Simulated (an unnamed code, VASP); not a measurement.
## Two plane-wave programs on ScGaC6N6

```xyz
14
Lattice="0.0000 5.1770 5.1770 5.1770 0.0000 5.1770 5.1770 5.1770 0.0000" Properties=species:S:1:pos:R:3 pbc="T T T"
Sc    0.0000    0.0000    0.0000
Ga    5.1770    5.1770    5.1770
C     2.0220    5.1770    5.1770
C     5.1770    2.0220    5.1770
C     5.1770    5.1770    2.0220
C     8.3320    5.1770    5.1770
C     5.1770    8.3320    5.1770
C     5.1770    5.1770    8.3320
N     3.1920    5.1770    5.1770
N     5.1770    3.1920    5.1770
N     5.1770    5.1770    3.1920
N     7.1620    5.1770    5.1770
N     5.1770    7.1620    5.1770
N     5.1770    5.1770    7.1620
```

Alike in both runs: task single point; functional PBE; k mesh 4 × 4 × 4; occupations gaussian, width 0.1 eV; no spin polarisation.

|  | VASP | unnamed code |
| --- | --- | --- |
| version | VASP 6.6.1 | unnamed code |
| potentials or method | VASP PAW PBE potentials, release 64 (Sc_sv, Ga_d, C, N) | scalar-relativistic, plane waves, PAW |
| plane-wave cutoff (eV) | 520 | 420 |
| valence electrons in the cell | 78 | 78 |

VASP gave:

* gap on the k mesh at the Fermi level (eV): 3.43
* least direct gap on the mesh (eV): 3.55
* pressure (GPa): 12.3
* rms of the force components (eV/Å): 1.676

Question: Which values does the unnamed code return?

Answer: gap on the k mesh at the Fermi level (eV): 3.44; least direct gap on the mesh (eV): 3.56; pressure (GPa): 11.8; rms of the force components (eV/Å): 1.828.

Atom by atom the forces differ by 0.190 eV/Å (rms over components).

Noted on VASP's run: the standard files for N, O and F lose accuracy on very short bonds.

Run times:

|  | VASP | unnamed code |
| --- | --- | --- |
| wall time | not given | 5.3 s |
| run on | 1 core | 1 thread |
| processor | Intel Xeon Platinum 8488C (Sapphire Rapids) | Intel Xeon Platinum 8488C (Sapphire Rapids) |
| launch command | `mpirun -np 1 vasp_std > vasp.out` | `dft run input.yaml --threads 1 --pin off --max-ram 2560MiB --backend cpu --events-out ev --progress --plain --runs-dir out` |

Each run was timed once on a shared host, so it is rough. A run may also have computed things that aren't shown. The unnamed code was a development build. These times show the scale of the cost.
